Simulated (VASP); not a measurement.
# Mn3Si (Fm-3m) in VASP: a series of runs

Runs on Mn3Si. Level: r2SCAN. Tasks: single point.

Program: VASP 6.6.1. These are calculated values, not measurements. Logs are shortened: lines on timing, memory, paths and dates and some standing lists are left out, and cuts for length are marked.

**1. The cell of the first run**

Symmetry: Fm-3m, No. 225, cubic system. Conventional cell: a = 5.722 Å, b = 5.722 Å, c = 5.722 Å, α = 90.00°, β = 90.00°, γ = 90.00°. Mn (site symmetry m-3m) has 8 Mn at 2.48 Å and 6 Si at 2.86 Å within 3.3 Å. Within 3.3 Å of Mn (site symmetry -43m) lie 10 Mn at 2.48 to 2.86 Å and 4 Si at 2.48 Å. Within 3.3 Å of Si (site symmetry m-3m) lie 14 Mn at 2.48 to 2.86 Å.

**2. Single point, r2SCAN, collinear spin, ferrimagnetic start**

File POSCAR:

```
Mn3Si
1.0
    0.0000000000      2.8610000000      2.8610000000
    2.8610000000      0.0000000000      2.8610000000
    2.8610000000      2.8610000000      0.0000000000
Mn Si
3 1
Direct
    0.5000000000      0.5000000000      0.5000000000
    0.2500000000      0.2500000000      0.2500000000
    0.7500000000      0.7500000000      0.7500000000
    0.0000000000      0.0000000000      0.0000000000
```

File INCAR.step1:

```
SYSTEM = Mn3Si
PREC     = Accurate       ! precision mode
ENCUT    = 550            ! plane-wave cutoff, eV
ISMEAR   = -1             ! smearing method
SIGMA    = 0.1            ! smearing width, eV
LREAL    = .False.        ! projectors in reciprocal space
LASPH    = .True.         ! aspherical terms in the spheres
NELM     = 200            ! most SCF steps
ISPIN    = 2              ! spin polarisation
MAGMOM   = -3.69 1.94 1.94 -0.12 ! initial moments
NUPDOWN  = 0.0            ! fixed moment
LMAXMIX  = 4              ! l up to which the mixer works
NBANDS   = 34             ! bands
GGA      = PE             ! functional
ALGO     = Normal         ! electronic algorithm
EDIFF    = 1E-5           ! SCF threshold, eV
LWAVE    = .True.         ! write WAVECAR
LCHARG   = .False.        ! write CHGCAR
GGA_COMPAT= .False.
```

File INCAR.step2:

```
SYSTEM = Mn3Si
PREC     = Accurate       ! precision mode
ENCUT    = 550            ! plane-wave cutoff, eV
EDIFF    = 1E-6           ! SCF threshold, eV
ISMEAR   = -1             ! smearing method
SIGMA    = 0.1            ! smearing width, eV
LREAL    = .False.        ! projectors in reciprocal space
LASPH    = .True.         ! aspherical terms in the spheres
NELM     = 200            ! most SCF steps
ALGO     = Normal         ! electronic algorithm
ISIF     = 2              ! what is computed and relaxed
LWAVE    = .False.        ! write WAVECAR
LCHARG   = .False.        ! write CHGCAR
ISPIN    = 2              ! spin polarisation
MAGMOM   = -3.69 1.94 1.94 -0.12 ! initial moments
LORBIT   = 11             ! projections on sites
NUPDOWN  = 0.0            ! fixed moment
LMAXMIX  = 4              ! l up to which the mixer works
METAGGA  = R2SCAN         ! meta-GGA
LMIXTAU  = .True.       
NBANDS   = 34             ! bands
ISTART   = 1            
GGA_COMPAT= .False.
```

File KPOINTS:

```
Automatic mesh
0
Gamma
  6 6 6
  0 0 0
```

Potentials or basis: VASP PAW PBE potentials, release 64 (Mn_pv, Si).

Started as:

```console
$ cat potpaw_PBE.64/Mn_pv/POTCAR potpaw_PBE.64/Si/POTCAR > POTCAR
$ cp INCAR.step1 INCAR
$ mpirun -np 1 vasp_std > vasp.out
$ cp INCAR.step2 INCAR
$ mpirun -np 1 vasp_std > vasp.out
```

OUTCAR:

```text
SYSTEM = Mn3Si
   PREC = Accurate
   ENCUT = 550
   EDIFF = 1E-6
   ISMEAR = -1
   LREAL = .False.
   LASPH = .True.
   NELM = 200
   ISIF = 2
   ISPIN = 2
   LORBIT = 11
   NUPDOWN = 0.0
   METAGGA = R2SCAN
   ISTART = 1

 ion  position               nearest neighbor table
   1  0.500  0.500  0.500-   2 2.48   2 2.48   2 2.48   3 2.48   3 2.48   3 2.48   3 2.48   2 2.48
                             4 2.86   4 2.86   4 2.86   4 2.86   4 2.86   4 2.86
   2  0.250  0.250  0.250-   4 2.48   4 2.48   4 2.48   1 2.48   1 2.48   1 2.48   4 2.48   1 2.48
                             3 2.86   3 2.86   3 2.86   3 2.86   3 2.86   3 2.86
   3  0.750  0.750  0.750-   1 2.48   1 2.48   1 2.48   4 2.48   4 2.48   4 2.48   4 2.48   1 2.48
                             2 2.86   2 2.86   2 2.86   2 2.86   2 2.86   2 2.86
   4  0.000  0.000  0.000-   3 2.48   3 2.48   3 2.48   2 2.48   2 2.48   2 2.48   3 2.48   2 2.48
                             1 2.86   1 2.86   1 2.86   1 2.86   1 2.86   1 2.86

  LATTYP: Found a face centered cubic cell.
 ALAT       =     5.7220000000

  Lattice vectors:

 A1 = (   0.0000000000,   2.8610000000,   2.8610000000)
 A2 = (   2.8610000000,   0.0000000000,   2.8610000000)
 A3 = (   2.8610000000,   2.8610000000,   0.0000000000)

Analysis of symmetry for initial positions (statically):
=====================================================================
 Subroutine PRICEL returns:
 Original cell was already a primitive cell.

 Routine SETGRP: Setting up the symmetry group for a
 face centered cubic supercell.

 Subroutine GETGRP returns: Found 48 space group operations
 (whereof 48 operations were pure point group operations)
 out of a pool of 48 trial point group operations.

The static configuration has the point symmetry O_h .

Analysis of symmetry for dynamics (positions and initial velocities):
=====================================================================
 Subroutine PRICEL returns:
 Original cell was already a primitive cell.

 Routine SETGRP: Setting up the symmetry group for a
 face centered cubic supercell.

 Subroutine GETGRP returns: Found 48 space group operations
 (whereof 48 operations were pure point group operations)
 out of a pool of 48 trial point group operations.

The dynamic configuration has the point symmetry O_h .

Analysis of structural, dynamic, and magnetic symmetry:
=====================================================================
 Subroutine PRICEL returns:
 Original cell was already a primitive cell.

 Routine SETGRP: Setting up the symmetry group for a
 face centered cubic supercell.

 Subroutine GETGRP returns: Found 48 space group operations
 (whereof 48 operations were pure point group operations)
[... 126 lines left out ...]
   LEPSILON=     F    determine dielectric tensor
   LRPA    =     F    only Hartree local field effects (RPA)
 spin polarized calculation
  energy-cutoff  :      550.00
  volume of cell :       46.84
 maximum number of plane-waves:      1384
   NGX = 15   NGY = 15   NGZ = 15

 number of electron      42.9999998 magnetization      -0.0000002

 Free energy of the ion-electron system (eV)
  ---------------------------------------------------
  ext. energy  EPLUGINS =         0.00000000
  ---------------------------------------------------
  free energy    TOTEN  =       -53.85610624 eV

  energy without entropy =      -53.73427749  energy(sigma->0) =      -53.79519187

 E-fermi :  10.8312     XC(G=0): -14.2303

 val. band max:       10.9861328800   @ k =  -0.3333   0.5000   0.1667
 cond. band min:      10.9381765257   @ k =   0.5000   0.5000   0.0000
 fundamental gap:     -0.0479563543
 Fermi energy:        11.0197109215

 spin component 1

 k-point     1 :       0.0000    0.0000    0.0000
  band No.  band energies     occupation
      1     -40.3327      1.00000
      2     -40.3327      1.00000
      3     -40.3327      1.00000
      4     -40.2571      1.00000
      5     -40.2571      1.00000
      6     -40.2571      1.00000
[... 565 lines left out ...]
     32      20.1195      0.00000
     33      22.8529      0.00000
 Fermi energy:        10.8312318077

 spin component 2

 k-point     1 :       0.0000    0.0000    0.0000
  band No.  band energies     occupation
      1     -41.5877      1.00000
      2     -41.5877      1.00000
      3     -41.5877      1.00000
      4     -37.8429      1.00000
      5     -37.8429      1.00000
      6     -37.8429      1.00000
[... 565 lines left out ...]
     32      20.3454      0.00000
     33      23.3132      0.00000
 [bands above 33 left out]

------------------------ aborting loop because EDIFF is reached ----------------------------------------

  FORCE on cell =-STRESS in cart. coord.  units (eV):
  Direction    XX          YY          ZZ          XY          YZ          ZX
  --------------------------------------------------------------------------------------
  -------------------------------------------------------------------------------------
  Total        0.0162861      0.0162861      0.0162861      0.0000000     -0.0000000      0.0000000
  in kB        0.5571134      0.5571134      0.5571134      0.0000000     -0.0000000      0.0000000
  external PRESSURE =       0.5571134 kB  Pullay stress =       0.0000000 kB

 VOLUME and BASIS-vectors are now :
 -----------------------------------------------------------------------------
  energy-cutoff  :      550.00
  volume of cell :       46.84
      direct lattice vectors                 reciprocal lattice vectors
     0.000000000  2.861000000  2.861000000    -0.174764069  0.174764069  0.174764069
     2.861000000  0.000000000  2.861000000     0.174764069 -0.174764069  0.174764069
     2.861000000  2.861000000  0.000000000     0.174764069  0.174764069 -0.174764069

 POSITION                                       TOTAL-FORCE (eV/Angst)
 -----------------------------------------------------------------------------------
      2.86100      2.86100      2.86100         0.000000     -0.000000      0.000000
      1.43050      1.43050      1.43050        -0.000000      0.000000     -0.000000
      4.29150      4.29150      4.29150         0.000000     -0.000000      0.000000
      0.00000      0.00000      0.00000         0.000000     -0.000000      0.000000
 -----------------------------------------------------------------------------------
    total drift:                               -0.000000     -0.000000      0.000000

  FREE ENERGIE OF THE ION-ELECTRON SYSTEM (eV)
  ---------------------------------------------------
  free  energy   TOTEN  =       -53.8561062444 eV

  energy  without entropy=      -53.7342774919  energy(sigma->0) =      -53.79519187

 total charge

# of ion       s       p       d       tot
------------------------------------------
    1        0.402   6.353   5.041  11.796
    2        0.359   6.363   5.203  11.925
    3        0.359   6.363   5.203  11.925
    4        0.711   0.927   0.000   1.638
--------------------------------------------------
tot          1.831  20.006  15.447  37.285

 magnetization (x)

# of ion       s       p       d       tot
------------------------------------------
    1       -0.049  -0.052  -3.357  -3.457
    2        0.016   0.027   1.789   1.832
    3        0.016   0.027   1.789   1.832
    4       -0.036  -0.071   0.000  -0.107
--------------------------------------------------
tot         -0.053  -0.069   0.221   0.099
```

OSZICAR.step1:

```text
N       E                     dE             d eps       ncg     rms          rms(c)
DAV:   1     0.506186435389E+03    0.50619E+03   -0.24069E+04  2192   0.167E+03
DAV:   2    -0.820957771819E+01   -0.51440E+03   -0.48977E+03  2192   0.485E+02
DAV:   3    -0.373429983070E+02   -0.29133E+02   -0.28143E+02  2362   0.131E+02
DAV:   4    -0.378507573529E+02   -0.50776E+00   -0.50637E+00  2310   0.171E+01
DAV:   5    -0.378604170211E+02   -0.96597E-02   -0.96592E-02  2404   0.243E+00    0.250E+01
DAV:   6    -0.347435526301E+02    0.31169E+01   -0.30510E+01  2316   0.558E+01    0.156E+01
DAV:   7    -0.369446473550E+02   -0.22011E+01   -0.19899E+01  2274   0.436E+01    0.281E+01
DAV:   8    -0.334618339463E+02    0.34828E+01   -0.12556E+01  2224   0.247E+01    0.442E+00
DAV:   9    -0.334388052880E+02    0.23029E-01   -0.25371E-01  2284   0.373E+00    0.199E+00
DAV:  10    -0.334368590888E+02    0.19462E-02   -0.84002E-02  2356   0.205E+00    0.140E+00
DAV:  11    -0.334472786739E+02   -0.10420E-01   -0.27079E-02  2592   0.106E+00    0.994E-01
DAV:  12    -0.334532482961E+02   -0.59696E-02   -0.16903E-02  2362   0.921E-01    0.578E-01
DAV:  13    -0.334548448581E+02   -0.15966E-02   -0.13644E-02  2384   0.785E-01    0.231E-01
DAV:  14    -0.334550981876E+02   -0.25333E-03   -0.21299E-03  2260   0.431E-01    0.734E-02
DAV:  15    -0.334550733739E+02    0.24814E-04   -0.10313E-04  2294   0.930E-02    0.503E-02
DAV:  16    -0.334550892292E+02   -0.15855E-04   -0.32240E-05  1670   0.590E-02    0.170E-02
DAV:  17    -0.334550922927E+02   -0.30635E-05   -0.14018E-05  1326   0.318E-02
   1 F= -.33455092E+02 E0= -.33358472E+02  d E =-.193241E+00  mag=    -0.0000
```

Run time: 5.5 min. Hardware: 1 thread of Intel Xeon 8259CL, shared host; peak memory 0.24 GiB.

What came out:

- Free energy: -53.8561 eV
- Pressure: 0.1 GPa
- Net moment: 0.00 μB per cell
- Site moments: Mn -3.46, +1.83 (each value once); Si -0.11 μB
- Valence electrons inside the program's atomic spheres: Mn 11.80, 11.93 (each value once); Si 1.64

Caveat: the PAW data sets were made with another functional, which shifts forces and pressure a little; the total moment is fixed, so each spin has its own Fermi level.

**3. Single point, r2SCAN, collinear spin**

POSCAR is that of step 2.

File INCAR.step1:

```
PREC = Accurate ; ENCUT = 550
ISMEAR = -1 ; SIGMA = 0.1
LREAL = F ; LASPH = T
NELM = 200 ; ISPIN = 2
MAGMOM = 1.25 1.39 1.39 -0.07 ; NUPDOWN = 3.6
LMAXMIX = 4 ; NBANDS = 34
GGA = PE ; ALGO = Normal
EDIFF = 1E-5 ; LWAVE = T
LCHARG = F ; GGA_COMPAT = F
```

File INCAR.step2:

```
PREC = Accurate ; ENCUT = 550
EDIFF = 1E-6 ; ISMEAR = -1
SIGMA = 0.1 ; LREAL = F
LASPH = T ; NELM = 200
ALGO = Normal ; ISIF = 2
LWAVE = F ; LCHARG = F
ISPIN = 2 ; MAGMOM = 1.25 1.39 1.39 -0.07
LORBIT = 11 ; NUPDOWN = 3.6
LMAXMIX = 4 ; METAGGA = R2SCAN
LMIXTAU = T ; NBANDS = 34
ISTART = 1 ; GGA_COMPAT = F
```

File KPOINTS:

```
regular mesh
0
Gamma
  6 6 6
```

Potentials or basis: VASP PAW PBE potentials, release 64 (Mn_pv, Si).

Started as:

```console
$ cat potpaw_PBE.64/Mn_pv/POTCAR potpaw_PBE.64/Si/POTCAR > POTCAR
$ cp INCAR.step1 INCAR
$ mpirun -np 1 vasp_std > vasp.out
$ cp INCAR.step2 INCAR
$ mpirun -np 1 vasp_std > vasp.out
```

Wall time 6.1 min (1 thread of Intel Xeon 8259CL, shared host); peak memory 0.24 GiB.

It converged, with:

```
Free energy                                           : -53.3978 eV
Pressure                                              : -16.0 GPa
Net moment                                            : 3.60 μB per cell
Site moments                                          : Mn +1.75, +0.96 (each value once); Si -0.04 μB
Valence electrons inside the program's atomic spheres : Mn 11.84, 11.91 (each value once); Si 1.60
```

Caveat: the cell stands under tension; the PAW data sets were made with another functional, which shifts forces and pressure a little; the total moment is fixed, so each spin has its own Fermi level and the state may be an excited one.
